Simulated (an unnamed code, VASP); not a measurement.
# One calculation of BP, two programs

```
B P
1.0
     0.00000    2.34292    2.25998
     2.25998    0.00000    2.25998
     2.25998    2.34292    0.00000
B P
1 1
Direct
  0.00000 0.00000 0.00000
  0.75000 0.75000 0.75000
```

Change from the starting cell: engineering shear strain xz +0.0000, normal strain along z +0.0367.

Alike in both runs: functional PBEsol; k mesh 10 × 10 × 10; occupations gaussian, width 0.05 eV; no spin polarisation.

The unnamed code relaxed the structure, and its values are those at the end. VASP's run is a single point on that final structure, the one shown.

|  | VASP | unnamed code |
| --- | --- | --- |
| version | VASP 6.6.1 | unnamed code |
| potentials or method | VASP PAW PBE potentials, release 64 (B, P) | scalar-relativistic, plane waves, PAW |
| plane-wave cutoff (eV) | 500 | 520 |
| valence electrons in the cell | 8 | 8 |

VASP gave:

* gap on the k mesh at the Fermi level (eV): 0.89
* least direct gap on the mesh (eV): 3.14
* pressure (GPa): -5.6

Question: Estimate the unnamed code's values.

Answer: gap on the k mesh at the Fermi level (eV): 0.90; least direct gap on the mesh (eV): 3.15; pressure (GPa): -5.7.

VASP's potentials were made for PBE, not for PBEsol. With one functional, cell and mesh, what is left measures potentials, basis and numerics. The unnamed code's warnings: stress scf threshold loose.

Cost of the runs:

|  | unnamed code | VASP |
| --- | --- | --- |
| wall time | 3.2 s | not given |
| run on | 1 thread | 1 core |
| processor | Arm Neoverse V2 | Intel Xeon 8259CL |
| launch command | `dft run input.yaml --threads 1 --pin off --max-ram 2048MiB --backend cpu --events-out ev --progress --plain --runs-dir out` | `mpirun -np 1 vasp_std > vasp.out` |

Each time is that of a single run on a shared host, so it is rough. The unnamed code's time covers its whole relaxation. The unnamed code was a development build. These times show the scale of the cost.
